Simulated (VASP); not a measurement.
A run of VASP 6.6.1:

The input INCAR:

```
SYSTEM = Al12HC
PREC = Accurate
ENCUT = 520
EDIFF = 1E-6
ISMEAR = -1
SIGMA = 0.05
LREAL = .FALSE.
LASPH = .TRUE.
NELM = 120
ALGO = Normal
ISIF = 2
LWAVE = .FALSE.
LCHARG = .TRUE.
GGA = PS
LELF = .TRUE.
LVHAR = .TRUE.
NBANDS = 34
GGA_COMPAT = .FALSE.
NELMDL = -8
```

KPOINTS

```
regular mesh
0
G
  1 1 1
  0 0 0
```

Contents of POSCAR:

```
Al12HC
1.0
    5.7275650000      0.0000000000      0.0000000000
    2.8637820000      4.9602170000      0.0000000000
    0.0000000000      0.0000000000     16.6765370000
Al C H
12 1 1
Direct
    0.1666666208      0.1666667003      0.0599644878
    0.6666667081      0.1666667003      0.0599644878
    0.1666666712      0.6666665995      0.0599644878
    0.6666667585      0.6666665995      0.0599644878
   -0.1537601269      0.3135455566      0.1856416593
    0.3360503958      0.3340301442      0.1829166331
   -0.1478234423      0.8154899272      0.1857936693
    0.3383847469      0.8169390573      0.1851239259
    0.0293071384     -0.0435579734      0.3168719021
    0.5123171608     -0.0085302720      0.3071290520
    0.0107983380      0.4770275171      0.3079825866
    0.5244627178      0.4792752011      0.3061035993
    0.2061077045      0.6051140505      0.3737511571
    0.2784341975      0.5000984836      0.4316140096
```

Potentials or basis: VASP PAW PBE potentials, release 64 (Al, C, H).

Run with:

```bash
$ cat potpaw_PBE.64/Al/POTCAR potpaw_PBE.64/C/POTCAR potpaw_PBE.64/H/POTCAR > POTCAR
$ mpirun -np 1 vasp_gam > vasp.out
```

Hardware: 1 thread of Intel Xeon 8481C (shared host).

Problem. Estimate the wall time of this run.

Solution. Wall time 84 s on 1 thread of Intel Xeon 8481C (shared host), peak memory 0.6 GiB. Counts: scf iterations 26, k points 1.
